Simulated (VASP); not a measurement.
# ZrB (P1) in VASP: single point with PBEsol

Aim: the single point of ZrB with PBEsol.

Everything below comes from runs of VASP 6.6.1. Logs are shortened: lines on timing, memory, paths and dates and some standing lists are left out, and cuts for length are marked.

### Step 1. The cell of the first run

The typed cell holds 16 atoms: a = 6.620 Å, b = 6.620 Å, c = 6.620 Å, α = 60.00°, β = 60.00°, γ = 60.00°.

### Step 2. Single point, PBEsol

INCAR

```
PREC     = Accurate       # precision mode
ENCUT    = 520            # plane-wave cutoff, eV
EDIFF    = 1E-7           # SCF threshold, eV
ISMEAR   = -1             # smearing method
SIGMA    = 0.0689         # smearing width, eV
LREAL    = Auto         
LASPH    = T              # aspherical terms in the spheres
NELM     = 100            # most SCF steps
ALGO     = Normal         # electronic algorithm
ISIF     = 2              # what is computed and relaxed
LWAVE    = F              # write WAVECAR
LCHARG   = F              # write CHGCAR
GGA      = PS             # functional
NBANDS   = 74             # bands
```

KPOINTS

```
Automatic mesh
0
Gamma
  2 2 2
  0.5 0.5 0.5
```

POSCAR

```
ZrB
1.0
   -4.6807955995      4.6807955995      0.0000000000
   -4.6807955995      0.0000000000      4.6807955995
    0.0000000000      4.6807955995      4.6807955995
Zr B
8 8
Direct
    0.0111967077      0.0046854214     -0.0127032892
    0.4983804463      0.0041770677     -0.0079926583
   -0.0013271248      0.4972671740      0.0049196765
   -0.0039724016     -0.0109030610      0.5136989960
    0.5068464216      0.4804263404      0.0146435576
    0.4992938594      0.0064447377      0.4956081612
   -0.0171568056      0.5049341399      0.5064586670
    0.5031392527      0.5136438772      0.4865820247
    0.7493296653      0.7301829203      0.7717399581
    0.2535202563      0.7248841416      0.7765225853
    0.7486244433      0.2427232670      0.7351363517
    0.7488954443      0.7935117911      0.2247362607
    0.2528978194      0.2675634886      0.7277724326
    0.2736854180      0.7614531385      0.2327866015
    0.7697333548      0.2357730596      0.2525761860
    0.2336902940      0.2382059794      0.2684745517
```

Potentials or basis: VASP PAW PBE potentials, release 64 (Zr_sv, B).

Launch:

```console
$ cat potpaw_PBE.64/Zr_sv/POTCAR potpaw_PBE.64/B/POTCAR > POTCAR
$ mpirun -np 1 vasp_std > vasp.out
```

OUTCAR:

```text
PREC = Accurate
   ENCUT = 520
   EDIFF = 1E-7
   ISMEAR = -1
   LREAL = Auto
   LASPH = T
   NELM = 100
   ISIF = 2
   GGA = PS

 ion  position               nearest neighbor table
   1  0.011  0.005  0.987-  12 2.22  10 2.31  15 2.33  13 2.36  14 2.38  11 2.41   2 3.24   4 3.24
                             6 3.24   5 3.25   7 3.25   3 3.28   3 3.34   7 3.38   6 3.38   5 3.38
   2  0.498  0.004  0.992-  14 2.19  12 2.27  11 2.29   9 2.32  13 2.39  16 2.39   4 3.23   1 3.24
                             5 3.26   8 3.26   6 3.28   3 3.29   3 3.33   6 3.34   8 3.36   5 3.37
   3  0.999  0.497  0.005-   9 2.26  10 2.26  15 2.30  16 2.34  13 2.38  12 2.43   8 3.24   4 3.25
                             1 3.28   5 3.28   2 3.29   7 3.29   7 3.33   2 3.33   5 3.34   1 3.34
   4  0.996  0.989  0.514-  11 2.23  16 2.28  15 2.28   9 2.37  14 2.39  10 2.44   2 3.23   1 3.24
                             3 3.25   8 3.26   7 3.27   6 3.29   6 3.33   7 3.35   3 3.37   8 3.37
   5  0.507  0.480  0.015-  10 2.30   9 2.30  15 2.35  14 2.35  16 2.41  11 2.43   6 3.16   8 3.23
                             1 3.25   2 3.26   7 3.26   3 3.28   3 3.34   7 3.37   2 3.37   1 3.38
   6  0.499  0.006  0.496-  12 2.27  13 2.31  16 2.31  15 2.34   9 2.47  10 2.47   5 3.16   1 3.24
                             7 3.26   2 3.28   8 3.28   4 3.29   4 3.33   8 3.34   2 3.34   7 3.36
   7  0.983  0.505  0.506-   9 2.30  13 2.31  11 2.33  16 2.36  12 2.43  14 2.56   8 3.21   1 3.25
                             5 3.26   6 3.26   4 3.27   3 3.29   3 3.33   4 3.35   6 3.36   5 3.37
   8  0.503  0.514  0.487-  14 2.26  11 2.32  13 2.32  10 2.36  15 2.40  12 2.46   7 3.21   5 3.23
                             3 3.24   4 3.26   2 3.26   6 3.28   6 3.34   2 3.36   4 3.37   3 3.39
   9  0.749  0.730  0.772-   3 2.26   7 2.30   5 2.30   2 2.32   4 2.37   6 2.47
  10  0.254  0.725  0.777-   3 2.26   5 2.30   1 2.31   8 2.36   4 2.44   6 2.47
  11  0.749  0.243  0.735-   4 2.23   2 2.29   8 2.32   7 2.33   1 2.41   5 2.43
  12  0.749  0.794  0.225-   1 2.22   2 2.27   6 2.27   7 2.43   3 2.43   8 2.46
  13  0.253  0.268  0.728-   7 2.31   6 2.31   8 2.32   1 2.36   3 2.38   2 2.39
  14  0.274  0.761  0.233-   2 2.19   8 2.26   5 2.35   1 2.38   4 2.39   7 2.56
  15  0.770  0.236  0.253-   4 2.28   3 2.30   1 2.33   6 2.34   5 2.35   8 2.40
  16  0.234  0.238  0.268-   4 2.28   6 2.31   3 2.34   7 2.36   2 2.39   5 2.41

  LATTYP: Found a face centered cubic cell.
 ALAT       =     9.3615911990

  Lattice vectors:

 A1 = (  -4.6807955995,   4.6807955995,   0.0000000000)
 A2 = (  -4.6807955995,   0.0000000000,   4.6807955995)
 A3 = (   0.0000000000,   4.6807955995,   4.6807955995)

Analysis of symmetry for initial positions (statically):
=====================================================================
 Subroutine PRICEL returns:
 Original cell was already a primitive cell.

 Routine SETGRP: Setting up the symmetry group for a
 face centered cubic supercell.

 Subroutine GETGRP returns: Found  1 space group operations
 (whereof  1 operations were pure point group operations)
 out of a pool of 48 trial point group operations.

The static configuration has the point symmetry C_1 .

Analysis of symmetry for dynamics (positions and initial velocities):
=====================================================================
 Subroutine PRICEL returns:
 Original cell was already a primitive cell.

 Routine SETGRP: Setting up the symmetry group for a
 face centered cubic supercell.

 Subroutine GETGRP returns: Found  1 space group operations
 (whereof  1 operations were pure point group operations)
 out of a pool of 48 trial point group operations.

The dynamic configuration has the point symmetry C_1 .

 Subroutine INISYM returns: Found  1 space group operations
 (whereof  1 operations are pure point group operations),
 and found     1 'primitive' translations

----------------------------------------------------------------------------------------

                                     Primitive cell

  volume of cell :     205.1110

  direct lattice vectors                    reciprocal lattice vectors
    -4.680795599  4.680795599  0.000000000    -0.106819448  0.106819448 -0.106819448
    -4.680795599  0.000000000  4.680795599    -0.106819448 -0.106819448  0.106819448
     0.000000000  4.680795599  4.680795599     0.106819448  0.106819448  0.106819448

  length of vectors
     6.619644620  6.619644620  6.619644620     0.185016710  0.185016710  0.185016710

[... 40 lines left out ...]

Automatic generation of k-mesh.
 Grid dimensions read from file:
 generate k-points for:    2    2    2

 Generating k-lattice:

  Cartesian coordinates                     Fractional coordinates (reciprocal lattice)
    -0.053409724  0.053409724 -0.053409724     0.500000000  0.000000000  0.000000000
    -0.053409724 -0.053409724  0.053409724     0.000000000  0.500000000  0.000000000
     0.053409724  0.053409724  0.053409724     0.000000000  0.000000000  0.500000000

  Length of vectors
     0.092508355  0.092508355  0.092508355

  Shift w.r.t. Gamma in fractional coordinates (k-lattice)
     0.500000000  0.500000000  0.500000000

 Subroutine IBZKPT returns following result:
 ===========================================

 Found     16 irreducible k-points:

 Following reciprocal coordinates:
            Coordinates               Weight
  0.250000  0.250000  0.250000      2.000000
  0.250000  0.000000  0.000000      2.000000
  0.000000  0.000000 -0.250000      2.000000
  0.000000  0.250000  0.000000      2.000000
 -0.250000  0.250000  0.250000      2.000000
  0.250000 -0.250000  0.250000      2.000000
[... 8 lines left out ...]
  0.000000  0.250000  0.500000      2.000000
  0.500000  0.250000  0.000000      2.000000
   k-points           NKPTS =     16   k-points in BZ     NKDIM =     16   number of bands    NBANDS=     74
   number of dos      NEDOS =    301   number of ions     NIONS =     16
   total plane-waves  NPLWV = 125000
   dimension x,y,z NGX =    50 NGY =   50 NGZ =   50
   dimension x,y,z NGXF=   100 NGYF=  100 NGZF=  100
   ions per type =               8   8
   NGX,Y,Z   is equivalent  to a cutoff of  12.56, 12.56, 12.56 a.u.
   NGXF,Y,Z  is equivalent  to a cutoff of  25.11, 25.11, 25.11 a.u.
 SYSTEM =  unknown system
   PREC   = accura    normal or accurate (medium, high low for compatibility)
   ISTART =      0    job   : 0-new  1-cont  2-samecut
   ICHARG =      2    charge: 1-file 2-atom 10-const
   ISPIN  =      1    spin polarized calculation?
   LNONCOLLINEAR =      F non collinear calculations
   LSORBIT =      F    spin-orbit coupling
   LASPH  =      T    aspherical Exc in radial PAW
   ENCUT  =  520.0 eV  38.22 Ry    6.18 a.u.  12.31 12.31 12.31*2*pi/ulx,y,z
   NELM   =    100;   NELMIN=  2; NELMDL= -5     # of ELM steps
   EDIFF  = 0.1E-06   stopping-criterion for ELM
   LREAL  =      T    real-space projection
   EDIFFG = 0.1E-05   stopping-criterion for IOM
   NSW    =      0    number of steps for IOM
   IBRION =     -1    ionic relax: 0-MD 1-quasi-New 2-CG
   NFREE  =      0    steps in history (QN), initial steepest desc. (CG)
   ISIF   =      2    stress and relaxation
   ISYM   =      2    0-nonsym 1-usesym 2-fastsym
   POTIM  = 0.5000    time-step for ionic-motion
   TEBEG  =    0.0;   TEEND  =   0.0 temperature during run
   PSTRESS=    0.0 pullay stress
   NELECT =     120.0000    total number of electrons
   NUPDOWN=      -1.0000    fix difference up-down
   EMIN   =  10.00;   EMAX   =-10.00  energy-range for DOS
   EFERMI =   0.00;   METHOD = LEGACY
   ISMEAR =    -1;   SIGMA  =   0.07  broadening in eV -4-tet -1-fermi 0-gaus
   EFERMI_NEDOS =   21; number of points for ismear=-14 and -15
   IALGO  =     38    algorithm
   IMIX   =      4    mixing-type and parameters
     AMIX     =   0.40;   BMIX     =  1.00
     AMIX_MAG =   1.60;   BMIX_MAG =  1.00
  volume/ion in A,a.u.               =      12.82        86.51
  Fermi-wavevector in a.u.,A,eV,Ry     =   1.369217  2.587445 25.507588  1.874755
  Thomas-Fermi vector in A             =   2.495112
   LORBIT       =      0    0 simple, 1 ext, 2 COOP (PROOUT), +10 PAW based schemes
   GGA     = PS    functional components
   LHFCALC =     F    Hartree Fock is set to
   AEXX    =    0.0000 exact exchange contribution
   IVDW    =     0    specifies the selected vdW correction
   LEPSILON=     F    determine dielectric tensor
   LRPA    =     F    only Hartree local field effects (RPA)
 non-spin polarized calculation
  energy-cutoff  :      520.00
  volume of cell :      205.11
 maximum number of plane-waves:      5522
 NGX is ok and might be reduce to    50
   NGX = 25   NGY = 25   NGZ = 25

 number of electron     120.0000000 magnetization

 Free energy of the ion-electron system (eV)
  ---------------------------------------------------
  ext. energy  EPLUGINS =         0.00000000
  ---------------------------------------------------
  free energy    TOTEN  =      -133.26523301 eV

  energy without entropy =     -133.12487855  energy(sigma->0) =     -133.19505578

 E-fermi :   8.7259     XC(G=0): -12.2295

 val. band max:        8.6939768678   @ k =   0.5000   0.5000   0.2500
 cond. band min:       8.7275423989   @ k =  -0.2500   0.5000   0.5000
 fundamental gap:      0.0335655311
 Fermi energy:         8.7259244392

 k-point     1 :       0.2500    0.2500    0.2500
  band No.  band energies     occupation
      1     -38.1063      2.00000
      2     -38.0274      2.00000
      3     -37.9898      2.00000
      4     -37.9827      2.00000
      5     -37.9058      2.00000
      6     -37.8690      2.00000
[... 1189 lines left out ...]
     71      12.6703      0.00000
     72      12.8513      0.00000
 [bands above 72 left out]

------------------------ aborting loop because EDIFF is reached ----------------------------------------

  FORCE on cell =-STRESS in cart. coord.  units (eV):
  Direction    XX          YY          ZZ          XY          YZ          ZX
  --------------------------------------------------------------------------------------
  -------------------------------------------------------------------------------------
  Total       32.6840408     31.6029014     29.4986391     -0.3973716      0.1706222      0.0967451
  in kB      255.3038127    246.8587428    230.4217852     -3.1039759      1.3327755      0.7557023
  external PRESSURE =     244.1947802 kB  Pullay stress =       0.0000000 kB

 VOLUME and BASIS-vectors are now :
 -----------------------------------------------------------------------------
  energy-cutoff  :      520.00
  volume of cell :      205.11
      direct lattice vectors                 reciprocal lattice vectors
    -4.680795599  4.680795599  0.000000000    -0.106819448  0.106819448 -0.106819448
    -4.680795599  0.000000000  4.680795599    -0.106819448 -0.106819448  0.106819448
     0.000000000  4.680795599  4.680795599     0.106819448  0.106819448  0.106819448

 POSITION                                       TOTAL-FORCE (eV/Angst)
 -----------------------------------------------------------------------------------
     -0.07434      4.67374      4.64327        -0.176222      0.065210      0.299075
     -2.35237      6.97620      4.66294        -0.695916     -0.408165      0.491901
     -7.00219      4.69761      2.35063        -0.007917      0.386594      0.077377
     -9.29196      7.06672      7.03428        -0.134816      0.251918     -1.159863
     -4.62122      2.44099      2.31732         0.065976     -0.737322     -0.112959
     -2.36726      4.65693      2.35001         0.789056      1.006762      0.194094
[... 8 lines left out ...]
     -4.70657      4.78522      2.28586         0.219291     -0.363055      0.328543
     -2.20885      2.35053      2.37167        -0.612075     -0.102848     -0.084857
 -----------------------------------------------------------------------------------
    total drift:                               -0.000386      0.003503      0.000565

  FREE ENERGIE OF THE ION-ELECTRON SYSTEM (eV)
  ---------------------------------------------------
  free  energy   TOTEN  =      -133.2652330133 eV

  energy  without entropy=     -133.1248785477  energy(sigma->0) =     -133.19505578
```

Wall time 8.4 min (1 thread of AMD EPYC 9R14 (Zen 4), shared host); peak memory 0.41 GiB.

What came out:

```yaml
Free_energy: -133.2652 eV
Pressure: 24.4 GPa
Largest_force: 1.977 eV/Å
Band_gap_on_the_k_mesh: zero (bands 60 and 61 overlap by 1.32 eV)
```

Forces on the atoms (eV/Å):
```
Zr  -0.176  0.065  0.299
Zr  -0.696 -0.408  0.492
Zr  -0.008  0.387  0.077
Zr  -0.135  0.252 -1.160
Zr   0.066 -0.737 -0.113
Zr   0.789  1.007  0.194
Zr  -1.381 -0.154 -0.786
Zr   0.246  0.873 -0.033
B   -0.268 -1.022  0.046
B   -1.015 -0.587 -0.318
B   -0.317  0.403  1.156
B    1.233  0.737 -0.596
B    0.194  0.291  0.315
B    1.862 -0.639  0.182
B    0.219 -0.363  0.329
B   -0.612 -0.103 -0.085
```

Stress tensor (GPa, compression positive):
```
25.53 -0.31  0.08
-0.31 24.69  0.13
 0.08  0.13 23.04
```

Levels at points of the mesh, in eV from the Fermi level:
| k point | band 59 | band 60 | band 61 | band 62 | band 63 | band 64 |
| --- | --- | --- | --- | --- | --- | --- |
| (0.25, 0.25, 0.25) | 0.77 | 1.24 | 1.26 | 1.49 | 1.52 | 1.68 |

Caveat: the k points lie up to 0.58 Å⁻¹ apart, too coarse for converged energies and pressures of a metal; the atoms stand as in a frame of molecular dynamics; the PAW data sets were made with another functional, which shifts forces and pressure a little.
